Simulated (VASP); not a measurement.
# SrSi23C24 (a cell with a defect) in VASP: further runs, part 2 of 2

VASP 6.6.1.

## (3) Electric field gradients, PBE, collinear spin

INCAR reads:

```
SYSTEM = SrSi23C24
  PREC = Accurate
  ENCUT = 520
  EDIFF = 1E-8
  ISMEAR = -1
  SIGMA = 0.01
  LREAL = Auto
  LASPH = .True.
  NELM = 150
  ALGO = Normal
  ISIF = 2
  LWAVE = .False.
  LCHARG = .False.
  ISPIN = 2
  MAGMOM = 1 0 0 0 0 0 0 0 0 0 0 0 0 0 0 0 0 0 0 0 0 0 0 0 0 0 0 0 0 0 0 0 0 0 0 0 0 0 0 0 0 0 0 0 0 0 0 0
  LORBIT = 11
  GGA = PE
  LEFG = .True.
  NELECT = 199.0
  NBANDS = 133
  LUSENCCL = .False.
```

KPOINTS reads:

```
regular mesh
0
Gamma
  4 3 2
  0 0 0
```

POSCAR reads:

```
SrSi23C24
1.0
    6.1520000000      0.0000000000      0.0000000000
   -4.6140000000      7.9916824260      0.0000000000
    0.0000000000      0.0000000000     10.0960000000
Sr Si C
1 23 24
Direct
    0.1666666666      0.2222222222      0.0000000000
    0.1666666666      0.2222222222      0.5000000000
    0.1666666666      0.5555555556      0.0000000000
    0.1666666666      0.5555555556      0.5000000000
    0.1666666666      0.8888888889      0.0000000000
    0.1666666666      0.8888888889      0.5000000000
    0.6666666666      0.2222222222      0.0000000000
    0.6666666666      0.2222222222      0.5000000000
    0.6666666666      0.5555555556      0.0000000000
    0.6666666666      0.5555555556      0.5000000000
    0.6666666666      0.8888888889      0.0000000000
    0.6666666666      0.8888888889      0.5000000000
    0.3333333334      0.1111111111      0.2500000000
    0.3333333334      0.1111111111      0.7500000000
    0.3333333334      0.4444444444      0.2500000000
    0.3333333334      0.4444444444      0.7500000000
    0.3333333334      0.7777777778      0.2500000000
    0.3333333334      0.7777777778      0.7500000000
    0.8333333334      0.1111111111      0.2500000000
    0.8333333334      0.1111111111      0.7500000000
    0.8333333334      0.4444444444      0.2500000000
    0.8333333334      0.4444444444      0.7500000000
    0.8333333334      0.7777777778      0.2500000000
    0.8333333334      0.7777777778      0.7500000000
    0.1666666666      0.2222222222      0.1925000000
    0.1666666666      0.2222222222      0.6925000000
    0.1666666666      0.5555555556      0.1925000000
    0.1666666666      0.5555555556      0.6925000000
    0.1666666666      0.8888888889      0.1925000000
    0.1666666666      0.8888888889      0.6925000000
    0.6666666666      0.2222222222      0.1925000000
    0.6666666666      0.2222222222      0.6925000000
    0.6666666666      0.5555555556      0.1925000000
    0.6666666666      0.5555555556      0.6925000000
    0.6666666666      0.8888888889      0.1925000000
    0.6666666666      0.8888888889      0.6925000000
    0.3333333334      0.1111111111      0.4425000000
    0.3333333334      0.1111111111      0.9425000000
    0.3333333334      0.4444444444      0.4425000000
    0.3333333334      0.4444444444      0.9425000000
    0.3333333334      0.7777777778      0.4425000000
    0.3333333334      0.7777777778      0.9425000000
    0.8333333334      0.1111111111      0.4425000000
    0.8333333334      0.1111111111      0.9425000000
    0.8333333334      0.4444444444      0.4425000000
    0.8333333334      0.4444444444      0.9425000000
    0.8333333334      0.7777777778      0.4425000000
    0.8333333334      0.7777777778      0.9425000000
```

Potentials or basis: VASP PAW PBE potentials, release 64 (Sr_sv, Si, C).

Launch:

```
cat potpaw_PBE.64/Sr_sv/POTCAR potpaw_PBE.64/Si/POTCAR potpaw_PBE.64/C/POTCAR > POTCAR
mpirun -np 1 vasp_std > vasp.out
```

OUTCAR:

```text
SYSTEM = SrSi23C24
   PREC = Accurate
   ENCUT = 520
   EDIFF = 1E-8
   ISMEAR = -1
   LREAL = Auto
   LASPH = .True.
   NELM = 150
   ISIF = 2
   ISPIN = 2
   LORBIT = 11
   GGA = PE
   NELECT = 199.0

 ion  position               nearest neighbor table
   1  0.167  0.222  0.000-  44 1.87  40 1.87  38 1.87  25 1.94   5 3.08  11 3.08   7 3.08   7 3.08
                             9 3.08   3 3.08  19 3.09  20 3.09  15 3.09  16 3.09  13 3.09  14 3.09
   2  0.167  0.222  0.500-  43 1.87  39 1.87  37 1.87  26 1.94   6 3.08  12 3.08   8 3.08   8 3.08
                            10 3.08   4 3.08  19 3.09  20 3.09  15 3.09  16 3.09  13 3.09  14 3.09
   3  0.167  0.556  0.000-  46 1.87  42 1.87  40 1.87  27 1.94   5 3.08  11 3.08   9 3.08   9 3.08
                             7 3.08   1 3.08  21 3.09  22 3.09  17 3.09  18 3.09  15 3.09  16 3.09
   4  0.167  0.556  0.500-  45 1.87  41 1.87  39 1.87  28 1.94   6 3.08  12 3.08  10 3.08  10 3.08
                             8 3.08   2 3.08  21 3.09  22 3.09  17 3.09  18 3.09  15 3.09  16 3.09
   5  0.167  0.889  0.000-  48 1.87  38 1.87  42 1.87  29 1.94   3 3.08   1 3.08   9 3.08   7 3.08
                            11 3.08  11 3.08  23 3.09  24 3.09  13 3.09  14 3.09  17 3.09  18 3.09
   6  0.167  0.889  0.500-  47 1.87  37 1.87  41 1.87  30 1.94   4 3.08   2 3.08  10 3.08   8 3.08
                            12 3.08  12 3.08  23 3.09  24 3.09  13 3.09  14 3.09  17 3.09  18 3.09
   7  0.667  0.222  0.000-  38 1.87  46 1.87  44 1.87  31 1.94  11 3.08   5 3.08   1 3.08   1 3.08
                             3 3.08   9 3.08  13 3.09  14 3.09  21 3.09  22 3.09  19 3.09  20 3.09
   8  0.667  0.222  0.500-  37 1.87  45 1.87  43 1.87  32 1.94  12 3.08   6 3.08   2 3.08   2 3.08
                             4 3.08  10 3.08  13 3.09  14 3.09  21 3.09  22 3.09  19 3.09  20 3.09
   9  0.667  0.556  0.000-  40 1.87  48 1.87  46 1.87  33 1.94  11 3.08   5 3.08   3 3.08   3 3.08
[... 17 lines left out ...]
  18  0.333  0.778  0.750-  36 1.87  28 1.87  30 1.87  42 1.94  14 3.08  20 3.08  24 3.08  24 3.08
                            22 3.08  16 3.08  11 3.09  12 3.09   3 3.09   4 3.09   5 3.09   6 3.09
  19  0.833  0.111  0.250-  25 1.87  35 1.87  31 1.87  43 1.94  21 3.08  23 3.08  15 3.08  17 3.08
                            13 3.08  13 3.08   1 3.09   2 3.09  11 3.09  12 3.09   7 3.09   8 3.09
  20  0.833  0.111  0.750-  26 1.87  36 1.87  32 1.87  44 1.94  22 3.08  24 3.08  16 3.08  18 3.08
                            14 3.08  14 3.08   1 3.09   2 3.09  11 3.09  12 3.09   7 3.09   8 3.09
  21  0.833  0.444  0.250-  27 1.87  31 1.87  33 1.87  45 1.94  19 3.08  13 3.08  15 3.08  15 3.08
                            17 3.08  23 3.08   3 3.09   4 3.09   7 3.09   8 3.09   9 3.09  10 3.09
  22  0.833  0.444  0.750-  28 1.87  32 1.87  34 1.87  46 1.94  20 3.08  14 3.08  16 3.08  16 3.08
                            18 3.08  24 3.08   3 3.09   4 3.09   7 3.09   8 3.09   9 3.09  10 3.09
  23  0.833  0.778  0.250-  29 1.87  33 1.87  35 1.87  47 1.94  19 3.08  13 3.08  17 3.08  17 3.08
                            15 3.08  21 3.08   5 3.09   6 3.09   9 3.09  10 3.09  11 3.09  12 3.09
  24  0.833  0.778  0.750-  30 1.87  34 1.87  36 1.87  48 1.94  20 3.08  14 3.08  18 3.08  18 3.08
                            16 3.08  22 3.08   5 3.09   6 3.09   9 3.09  10 3.09  11 3.09  12 3.09
  25  0.167  0.222  0.193-  19 1.87  15 1.87  13 1.87   1 1.94
  26  0.167  0.222  0.693-  20 1.87  16 1.87  14 1.87   2 1.94   1 3.10
  27  0.167  0.556  0.193-  21 1.87  17 1.87  15 1.87   3 1.94
  28  0.167  0.556  0.693-  22 1.87  18 1.87  16 1.87   4 1.94
  29  0.167  0.889  0.193-  23 1.87  13 1.87  17 1.87   5 1.94
  30  0.167  0.889  0.693-  24 1.87  14 1.87  18 1.87   6 1.94
  31  0.667  0.222  0.193-  13 1.87  21 1.87  19 1.87   7 1.94
  32  0.667  0.222  0.693-  14 1.87  22 1.87  20 1.87   8 1.94
[... 11 lines left out ...]
  44  0.833  0.111  0.943-   1 1.87  11 1.87   7 1.87  20 1.94
  45  0.833  0.444  0.443-   4 1.87   8 1.87  10 1.87  21 1.94
  46  0.833  0.444  0.943-   3 1.87   7 1.87   9 1.87  22 1.94   1 3.60   1 3.60
  47  0.833  0.778  0.443-   6 1.87  10 1.87  12 1.87  23 1.94
  48  0.833  0.778  0.943-   5 1.87   9 1.87  11 1.87  24 1.94   1 3.60

  LATTYP: Found a simple monoclinic cell.
 ALAT       =     6.1520000000
 B/A-ratio  =     1.6410923277
 C/A-ratio  =     1.3228756555
 COS(beta)  =    -0.1889822365

  Lattice vectors:

 A1 = (   6.1520000000,   0.0000000000,   0.0000000000)
 A2 = (   0.0000000000,   0.0000000000,  10.0960000000)
 A3 = (  -1.5380000000,  -7.9916824260,   0.0000000000)

Analysis of symmetry for initial positions (statically):
=====================================================================
[... 3489 lines left out ...]
     0.000000000  0.000000000 10.096000000     0.000000000 -0.000000000  0.099049128

 POSITION                                       TOTAL-FORCE (eV/Angst)
 -----------------------------------------------------------------------------------
     -0.00000      1.77593      0.00000         0.122020     -0.881925      0.099860
     -0.00000      1.77593      5.04800         0.002863     -0.027517      0.252669
     -1.53800      4.43982      0.00000         0.777868     -0.069477      0.304484
     -1.53800      4.43982      5.04800         0.099222     -0.042587      0.802927
     -3.07600      7.10372      0.00000         0.249571      0.491171      0.473423
     -3.07600      7.10372      5.04800         0.046478      0.145251      0.785138
[... 40 lines left out ...]
      1.53800      6.21575      4.46748         0.001757      0.002722     -0.761815
      1.53800      6.21575      9.51548         0.278464      0.240436     -0.705939
 -----------------------------------------------------------------------------------
    total drift:                                0.001177      0.001463     -0.121612

  FREE ENERGIE OF THE ION-ELECTRON SYSTEM (eV)
  ---------------------------------------------------
  free  energy   TOTEN  =      -332.4022511600 eV

  energy  without entropy=     -332.4021517371  energy(sigma->0) =     -332.40220145

 Electric field gradients (V/A^2)
---------------------------------------------------------------------
 ion       V_xx      V_yy      V_zz      V_xy      V_xz      V_yz
---------------------------------------------------------------------
   1      84.756    64.347  -149.103    -2.488    -5.732    59.983
   2      -9.742    -9.636    19.378     0.015    -0.000     0.002
   3      -8.221   -11.426    19.647    -1.326     1.606     3.203
   4      -9.406    -7.070    16.476     0.549     0.289    -0.183
   5     -14.347    -4.100    18.447    -0.550     2.242    -0.988
   6      -7.285    -9.631    16.916    -0.489     0.060     0.465
[... 40 lines left out ...]
  47      -1.275    -1.305     2.580    -0.037     0.073    -0.014
  48      -1.517    -2.184     3.701    -0.529     0.111     0.225
---------------------------------------------------------------------

 Electric field gradients after diagonalization (V/A^2)
 (convention: |V_zz| > |V_xx| > |V_yy|)
----------------------------------------------------------------------
 ion       V_xx      V_yy      V_zz     asymmetry (V_yy - V_xx)/ V_zz
----------------------------------------------------------------------
   1      86.995    77.906  -164.901       0.055
   2      -9.744    -9.634    19.378       0.006
   3     -12.300    -7.750    20.049       0.227
   4      -9.532    -6.948    16.480       0.157
   5     -14.522    -4.123    18.645       0.558
   6      -9.737    -7.188    16.925       0.151
[... 40 lines left out ...]
  47      -1.330    -1.252     2.581       0.030
  48      -2.486    -1.225     3.712       0.340
----------------------------------------------------------------------

           NMR quadrupolar parameters

 Cq : quadrupolar parameter    Cq=e*Q*V_zz/h
 eta: asymmetry parameters     (V_yy - V_xx)/ V_zz
 Q  : nuclear electric quadrupole moment in mb (millibarn)
----------------------------------------------------------------------
 ion       Cq(MHz)       eta       Q (mb)
----------------------------------------------------------------------
   1      -0.399       0.055       1.000
   2       0.047       0.006       1.000
   3       0.048       0.227       1.000
   4       0.040       0.157       1.000
   5       0.045       0.558       1.000
   6       0.041       0.151       1.000
[... 40 lines left out ...]
  47       0.006       0.030       1.000
  48       0.009       0.340       1.000
----------------------------------------------------------------------

 total charge

# of ion       s       p       d       tot
------------------------------------------
    1        2.185   5.957   1.498   9.640
    2        0.712   0.968   0.000   1.680
    3        0.711   0.970   0.000   1.681
    4        0.711   0.973   0.000   1.684
    5        0.713   0.970   0.000   1.683
    6        0.711   0.973   0.000   1.684
[... 40 lines left out ...]
   47        0.839   1.718   0.000   2.557
   48        0.843   1.712   0.000   2.555
--------------------------------------------------
tot         38.907  69.390   1.498 109.795

 magnetization (x)

# of ion       s       p       d       tot
------------------------------------------
    1        0.008   0.092   0.188   0.289
    2       -0.000  -0.000   0.000  -0.000
    3        0.000   0.001   0.000   0.001
    4        0.000   0.000   0.000   0.001
    5       -0.000   0.002   0.000   0.001
    6        0.000   0.001   0.000   0.001
[... 40 lines left out ...]
   47        0.000   0.000   0.000   0.000
   48        0.001   0.004   0.000   0.004
--------------------------------------------------
tot          0.057   0.509   0.188   0.754
```

It took 17 min on 1 × NVIDIA H100 80GB with 1 thread of AMD EPYC 7R13 (Zen 3), shared host; peak memory 2.4 GiB.

What came out:

```
Free energy                                           : -332.4023 eV
Largest force                                         : 11.732 eV/Å
Net moment                                            : 1.00 μB per cell
Site moments                                          : Sr +0.29; Si -0.00, +0.00 (each value once); C +0.01, +0.00, +0.18, +0.06, +0.17 (each value once) μB
Largest electric field gradient by atom               : Sr -164.9; Si +19.4, +20.0, +16.5, +18.6, +16.9, +18.8, +16.6, +17.9, +17.0, +18.2, +17.3, +15.7, +19.5, +15.1, +18.1, +15.9, +19.0 (each value once); C -16.4, +2.8, +2.9, +3.0, +3.4, +2.3, +3.1, -1.4, +10.6, -7.9, +2.4, +4.4, +8.5, +2.6, +3.5, +3.7 (each value once) V/Å²
Valence electrons inside the program's atomic spheres : Sr 9.64; Si 1.68, 1.67, 1.69 (each value once); C 2.61, 2.56, 2.58, 2.60, 2.55, 2.59 (each value once)
```

Forces in eV/Å, atoms in the order of the input:
```
Sr   0.122 -0.882  0.100
Si   0.003 -0.028  0.253
Si   0.778 -0.069  0.304
Si   0.099 -0.043  0.803
Si   0.250  0.491  0.473
Si   0.046  0.145  0.785
Si  -0.003 -0.670  0.351
Si  -0.003 -0.166  0.802
Si  -0.812 -0.150  0.344
Si  -0.096 -0.047  0.809
Si  -0.259  0.361  0.483
Si  -0.047  0.138  0.795
Si  -0.804  0.539  0.556
Si   0.335 -0.089  1.303
Si  -0.019 -0.985  0.552
Si  -0.004  0.370  1.625
Si  -0.030 -0.056  0.601
Si   0.044  0.006  1.120
Si   0.806  0.555  0.573
Si  -0.342 -0.092  1.326
Si   0.017 -0.077  0.650
Si   0.003 -0.022  0.902
Si   0.031  0.014  0.635
Si  -0.047 -0.080  0.984
C   -0.013  0.120  9.182
C    0.003 -0.052 -0.874
C   -0.129  0.148 -0.587
C   -0.122 -0.013 -0.957
C    0.062 -0.138 -0.606
C   -0.069 -0.080 -0.898
C   -0.001  0.046 -0.574
C    0.002  0.193 -0.966
C    0.133  0.184 -0.605
C    0.127 -0.012 -0.944
C   -0.061 -0.182 -0.613
C    0.073 -0.080 -0.895
C    0.287 -0.207 -0.430
C    9.171 -5.115 -4.040
C    0.002  0.398 -0.415
C    0.041 11.016 -4.034
C   -0.006 -0.010 -0.731
C   -0.312 -0.291 -0.623
C   -0.290 -0.210 -0.431
C   -9.227 -5.238 -4.064
C   -0.007  0.032 -0.823
C   -0.015  0.086 -0.735
C    0.002  0.003 -0.762
C    0.278  0.240 -0.706
```

Electric field gradients, principal values (V/Å²):
```tsv
atom	least	middle	greatest (by size)
1 Sr	77.906	86.995	-164.901
2 Si	-9.634	-9.744	19.378
3 Si	-7.750	-12.300	20.049
4 Si	-6.948	-9.532	16.480
5 Si	-4.123	-14.522	18.645
6 Si	-7.188	-9.737	16.925
7 Si	-3.545	-12.970	16.514
8 Si	-8.100	-8.450	16.549
9 Si	-7.605	-11.243	18.848
10 Si	-7.021	-9.607	16.628
11 Si	-6.475	-11.448	17.924
12 Si	-7.142	-9.815	16.956
13 Si	-5.531	-11.385	16.916
14 Si	-7.997	-10.241	18.238
15 Si	-4.623	-12.636	17.260
16 Si	-6.070	-9.600	15.670
17 Si	-9.344	-10.143	19.488
18 Si	-6.941	-8.125	15.066
19 Si	-5.381	-11.575	16.956
20 Si	-7.840	-10.236	18.077
21 Si	-8.961	-9.594	18.555
22 Si	-7.758	-8.181	15.939
23 Si	-9.080	-9.933	19.013
24 Si	-7.333	-8.411	15.744
25 C	8.076	8.306	-16.382
26 C	-1.232	-1.543	2.776
27 C	-0.941	-1.984	2.925
28 C	-0.995	-1.860	2.854
29 C	-0.743	-2.286	3.029
30 C	-1.177	-1.596	2.773
31 C	-0.989	-2.403	3.391
32 C	-0.600	-1.742	2.341
33 C	-0.989	-2.082	3.071
34 C	-1.026	-1.875	2.901
35 C	-0.815	-2.197	3.013
36 C	-1.156	-1.653	2.809
37 C	0.059	1.339	-1.398
38 C	-2.660	-7.974	10.634
39 C	0.050	1.349	-1.399
40 C	1.783	6.125	-7.908
41 C	-1.035	-1.399	2.434
42 C	-0.107	-4.253	4.360
43 C	0.060	1.355	-1.415
44 C	-1.729	-6.738	8.468
45 C	-1.176	-1.467	2.643
46 C	-1.220	-2.321	3.541
47 C	-1.252	-1.330	2.581
48 C	-1.225	-2.486	3.712
```

Caveat: the cell carries a net charge on a neutralising background, which shifts energy and pressure; without QUAD_EFG the Cq values of the log hold for a quadrupole moment of 1 mb, not for the nuclei.
